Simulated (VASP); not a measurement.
Wanted: the native input for a VASP 6.6.1 run.

```yaml
Task: single point
Functional: PBE
Potentials_or_basis: VASP PAW PBE potentials, release 64 (Na_pv, H)
Cutoff: 520 eV
k_mesh: 2 × 2 × 2
Occupations: gaussian, width 0.15 eV
Spin: no spin polarisation
Dipole_correction: no
Further_INCAR_settings: LREAL = Auto; ALGO = Normal; EDIFF = 1e-06; NBANDS = 70
```

The structure of Na16H (a cell with a defect) lies in POSCAR:

```
Na16H
1.0
    8.4600000000      0.0000000000      0.0000000000
    0.0000000000      8.4600000000      0.0000000000
    0.0000000000      0.0000000000      8.4600000000
Na H
16 1
Direct
    0.0056657210     -0.0003306147     -0.0168656028
    0.4824304965     -0.0002034279      0.0098748227
   -0.0054607565      0.4998722222     -0.0113317967
    0.0048667849     -0.0003021277      0.5169872340
    0.2381985816      0.2601039007      0.2498222222
    0.5107182033      0.4999176123      0.0115334515
    0.4821782506     -0.0002024823      0.4892434988
    0.7559476359      0.2386543735      0.2497606383
   -0.0055231678      0.4998783688      0.5107141844
    0.2381969267      0.7395795508      0.2498258865
    0.2681769504      0.2604952719      0.7494572104
    0.5107178487      0.4999219858      0.4877135934
    0.7559885343      0.7611007092      0.2497654846
    0.7435087470      0.2348193853      0.7492308511
    0.2682627660      0.7391916076      0.7494591017
    0.7438169031      0.7652734043      0.7492600473
    0.8735813239     -0.0000719858      0.7503439716
```

One way to write it, as run:

INCAR

```
SYSTEM = Na16H
ALGO     = Normal         ! electronic algorithm
EDIFF    = 1E-6           ! SCF threshold, eV
ENCUT    = 520            ! plane-wave cutoff, eV
GGA      = PE             ! functional
ISIF     = 2              ! what is computed and relaxed
ISMEAR   = 0              ! smearing method
LASPH    = .True.         ! aspherical terms in the spheres
LCHARG   = .True.         ! write CHGCAR
LELF     = .True.         ! ELF
LREAL    = Auto         
LVHAR    = .True.       
LWAVE    = .False.        ! write WAVECAR
NBANDS   = 70             ! bands
NELM     = 60             ! most SCF steps
PREC     = Accurate       ! precision mode
SIGMA    = 0.15           ! smearing width, eV
```

KPOINTS

```
k-points
0
Gamma
  2 2 2
  0 0 0
```

Potentials or basis: VASP PAW PBE potentials, release 64 (Na_pv, H).

Launch:

```bash
$ cat potpaw_PBE.64/Na_pv/POTCAR potpaw_PBE.64/H/POTCAR > POTCAR
$ mpirun -np 1 vasp_std > vasp.out
```

It gave:

The pressure is -0.1 GPa. The largest force is 0.014 eV/Å and the band gap on the k mesh is zero (an odd number of electrons rules out a gap without spin polarisation).

Caveat: the k points lie up to 0.37 Å⁻¹ apart, too coarse for converged energies and pressures of a metal.

It took 4.8 min on 1 thread of Intel(R) Xeon(R) Platinum 8488C (Sapphire Rapids) (shared host), peak memory 0.63 GiB.
